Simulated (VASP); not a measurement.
Crystal: CdTe.

```
CELL_PARAMETERS angstrom
-0.11905 6.39525 6.44505
6.37619 -0.12151 6.44752
6.37578 6.39731 -0.12110
ATOMIC_POSITIONS crystal
Cd 0.01281 0.98895 0.00105
Cd 0.99086 0.01127 0.49467
Cd 0.98751 0.50006 0.00823
Cd 0.00571 0.48389 0.50851
Cd 0.49852 0.00359 0.00938
Cd 0.49767 0.99914 0.51177
Cd 0.49012 0.48418 0.01099
Cd 0.51261 0.50640 0.48691
Te 0.12643 0.12108 0.11668
Te 0.12747 0.12272 0.61880
Te 0.12936 0.63039 0.11862
Te 0.11454 0.63002 0.61476
Te 0.61451 0.14000 0.12025
Te 0.62626 0.12629 0.62601
Te 0.62738 0.62480 0.13452
Te 0.61025 0.63538 0.63245
```

| Quantity | Value |
| --- | --- |
| Program | VASP 6.6.1 |
| Task | relaxation of cell and atoms |
| Functional | PBEsol |
| Potentials or basis | VASP PAW PBE potentials, release 64 (Cd, Te) |
| Cutoff | 600 eV |
| k mesh | 2 × 2 × 2 |
| Occupations | fermi-dirac, width 0.05 eV |
| Spin | no spin polarisation |

At the start: pressure 1.6 GPa; volume 33.79 Å³/atom.

Problem. How do energy, volume and symmetry change on relaxing?

Solution. Over 29 steps the energy falls by 50.4 meV/atom and the volume is 34.45 Å³/atom (+2.0 %); space group P1 (No. 1, to 0.1 Å) before, F-43m (No. 216, to 0.1 Å).

The path:
```tsv
step	energy change (eV)	largest force (eV/Å)	pressure (GPa)	volume (Å³)
1	0.0000	1.7371	1.57	540.63
2	-0.5747	0.5507	-0.94	566.86
3	-0.5770	0.5226	-1.06	568.62
4	-0.7412	0.2882	-0.22	554.62
5	-0.7652	0.2349	0.31	547.09
6	-0.7912	0.1390	0.07	550.15
7	-0.7919	0.1583	0.02	550.73
8	-0.7968	0.0918	-0.03	551.43
9	-0.7992	0.0512	-0.08	552.21
10	-0.7992	0.0568	-0.09	552.34
11	-0.8008	0.0437	0.05	550.45
12	-0.8008	0.0438	0.06	550.40
13	-0.8017	0.0314	0.00	551.06
14	-0.8018	0.0367	-0.02	551.48
15	-0.8025	0.0268	-0.01	551.29
16	-0.8027	0.0410	0.01	551.13
17	-0.8033	0.0319	0.01	551.11
18	-0.8037	0.0479	0.02	551.06
19	-0.8038	0.0394	0.01	551.08
20	-0.8046	0.0283	-0.02	551.55
21	-0.8047	0.0242	-0.03	551.71
22	-0.8052	0.0196	0.03	550.81
23	-0.8052	0.0200	0.03	550.78
24	-0.8054	0.0227	-0.01	551.31
25	-0.8054	0.0189	0.01	551.18
26	-0.8056	0.0112	-0.02	551.51
27	-0.8056	0.0112	-0.01	551.47
28	-0.8056	0.0152	0.01	551.10
29	-0.8056	0.0096	0.01	551.22
```

Final structure:
```xyz
16
Lattice="0.0037 6.5114 6.5114 6.5080 0.0043 6.5113 6.5059 6.5099 0.0033" Properties=species:S:1:pos:R:3 pbc="T T T"
Cd    6.5024    6.5122   13.0024
Cd    3.2502    9.7466    6.5094
Cd    9.7599   12.9997    9.7616
Cd    6.5088    9.7597    9.7484
Cd    0.0269    3.2553    3.2599
Cd    3.2825    6.5195    3.2506
Cd    3.2757    3.2664    6.5015
Cd    6.5326    6.5104    6.5152
Te    1.6221    1.6065    1.6222
Te    4.8765    4.8746    1.6117
Te    4.8741    1.6230    4.8606
Te    8.1298    4.8642    4.8786
Te    1.6500    4.8947    4.8773
Te    4.9036    8.1369    4.8892
Te    4.9039    4.8801    8.1388
Te    8.1594    8.1443    8.1335
```

Caveat: the PAW data sets were made with another functional, which shifts forces and pressure a little.

The PBEsol cell relaxation behind this (16 atoms in its input) took 2.6 h of wall time on one MPI rank of Intel Xeon 6975P-C (Granite Rapids). Command: `mpirun -np 1 vasp_std > vasp.out`. The host was shared with other jobs.
